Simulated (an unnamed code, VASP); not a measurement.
**One calculation of Au, two programs**

```xyz
2
Lattice="-2.9271 2.9271 1.5431 2.9271 -2.9271 1.5431 2.9271 2.9271 -1.5431" Properties=species:S:1:pos:R:3 pbc="T T T"
Au    0.0000    2.9271    0.7716
Au    0.0000    0.0000    0.0000
```

Alike in both runs: task relaxation of cell and atoms; functional PBEsol; k mesh 8 × 8 × 8; occupations gaussian, width 0.1 eV; no spin polarisation.

|  | VASP | unnamed code |
| --- | --- | --- |
| version | VASP 6.6.1 | unnamed code |
| potentials or method | VASP PAW PBE potentials, release 64 (Au), cutoff 600 eV | scalar-relativistic, plane waves, PAW |
| valence electrons in the cell | 22 | 38 |

```tsv
	VASP	unnamed code	unnamed code less VASP
gap on the k mesh at the Fermi level, each at its own relaxed structure (eV)	none	none	-
relaxed volume (Å³/atom)	18.60	18.63	+0.036
relaxed cell length with the largest relative difference (Å)	3.948	3.951	+0.0029
```

VASP's potentials were made for PBE, not for PBEsol. A gap of «none» marks a metal or a gap that the smearing closes. VASP's potentials hold 22 valence electrons a cell and the unnamed code's 38, so a difference there can come from the potentials and not from the codes.

Neither program's run includes spin-orbit coupling. Noted on VASP's run: the volume moved by over 15 %.

How long it took:

|  | VASP | unnamed code |
| --- | --- | --- |
| wall time | not given | 38 s |
| run on | 1 core | 1 thread |
| processor | AMD EPYC 9R45 (Zen 5) | not recorded |
| launch command | `mpirun -np 1 vasp_std > vasp.out` | `dft run input.yaml --threads 1 --pin off --max-ram 1331MiB --backend cpu --events-out ev --progress --plain --runs-dir out` |

Each run was timed once on a host shared with other jobs, which can slow it. The unnamed code's time covers its whole relaxation, of 6 steps. The unnamed code was a development build.
